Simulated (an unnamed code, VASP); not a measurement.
## Two plane-wave programs on HfBr

```xyz
2
Lattice="3.3723 0.0000 0.0000 -1.6861 2.9205 0.0000 0.0000 0.0000 5.1381" Properties=species:S:1:pos:R:3 pbc="T T T"
Hf    0.0000    0.0000    2.5691
Br    0.0000    0.0000    0.0000
```

Alike in both runs: task relaxation of cell and atoms; functional PBE; k mesh 18 × 18 × 12; occupations gaussian, width 0.1 eV; no spin polarisation.

|  | VASP | unnamed code |
| --- | --- | --- |
| version | VASP 6.6.1 | unnamed code |
| potentials or method | VASP PAW PBE potentials, release 64 (Hf_pv, Br) | scalar-relativistic, plane waves, PAW |
| plane-wave cutoff (eV) | 600 | 420 |
| valence electrons in the cell | 17 | 33 |

|  | VASP | unnamed code | unnamed code less VASP |
| --- | --- | --- | --- |
| gap on the k mesh at the Fermi level, each at its own relaxed structure (eV) | none | none | - |
| relaxed volume (Å³/atom) | 25.37 | 25.47 | +0.100 |
| relaxed length of the cell vector where the two differ most in proportion (Å) | 5.136 | 5.146 | +0.0106 |

A gap of «none» marks a metal or a gap that the smearing closes. VASP's potentials hold 17 valence electrons a cell and the unnamed code's 33, so a difference there can come from the potentials and not from the codes.

Spin-orbit coupling is off throughout.

How long it took:

|  | VASP | unnamed code |
| --- | --- | --- |
| wall time | not given | 69 s |
| run on | 1 core | 1 thread |
| processor | Intel Xeon 8259CL | Arm Neoverse V2 |
| launch command | `mpirun -np 1 vasp_std > vasp.out` | `dft run input.yaml --threads 1 --pin off --max-ram 2560MiB --backend cpu --events-out ev --progress --plain --runs-dir out` |

Each run was timed once on a shared host, so it is rough. The unnamed code's time covers its whole relaxation, of 5 steps. The unnamed code was a development build.
